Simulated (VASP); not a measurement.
**BAs: relaxation of the atoms with PBE**

BAs:

```
B As
1.0
    -0.01228    2.39280    2.41030
     2.39280   -0.01228    2.41030
     2.38051    2.38051    0.00000
B As
1 1
Direct
  0.99956 0.99956 0.00044
  0.25044 0.25044 0.24956
```

This cell differs from its parent crystal: strained cell.

```yaml
Program: VASP 6.6.1
Task: relaxation of the atoms
Functional: PBE
Potentials_or_basis: VASP PAW PBE potentials, release 64 (B, As)
Cutoff: 450 eV
k_mesh: 8 × 8 × 8
Occupations: gaussian, width 0.02 eV
Spin: no spin polarisation
Dipole_correction: no
Further_INCAR_settings: ALGO = Normal; EDIFF = 1e-07; IBRION = 2; EDIFFG = -0.002; NSW = 60
```

```json
{"Energy gained by relaxing": "0.0 meV/atom", "Ionic steps": "2", "Pressure after relaxing": "1.7 GPa", "Band gap on the k mesh": "1.10 eV (least direct gap 3.10 eV)"}
```

Stress tensor (GPa, compression positive):
```
2.16 1.53 0.00
1.53 2.16 0.00
0.00 0.00 0.64
```

Final structure:
```
CELL_PARAMETERS angstrom
-0.01228 2.39280 2.41030
2.39280 -0.01228 2.41030
2.38051 2.38051 0.00000
ATOMIC_POSITIONS crystal
B 0.99953 0.99953 0.00047
As 0.25047 0.25047 0.24953
```

Levels at points of the mesh, in eV from the valence-band top:
```tsv
k point	band 2	band 3	band 4	band 5	band 6	band 7
(0.00, 0.00, 0.00)	-0.11	-0.08	0.00	3.10	3.21	3.26
(0.50, 0.00, 0.00)	-8.77	-1.89	-1.78	2.61	4.68	4.79
(0.50, 0.50, 0.00)	-8.57	-4.13	-3.97	1.33	1.55	11.15
(0.00, 0.00, 0.50)	-8.76	-1.93	-1.87	2.48	4.67	4.67
(0.50, 0.00, 0.50)	-8.51	-4.12	-4.11	1.35	1.36	11.13
```

Run time: 16 s on 1 thread of Intel(R) Xeon(R) Processor (Emerald Rapids), with other jobs on the host, peak memory 0.15 GiB.

Caveat: the cell differs from its parent crystal (strained cell). A k mesh can miss the band edges.
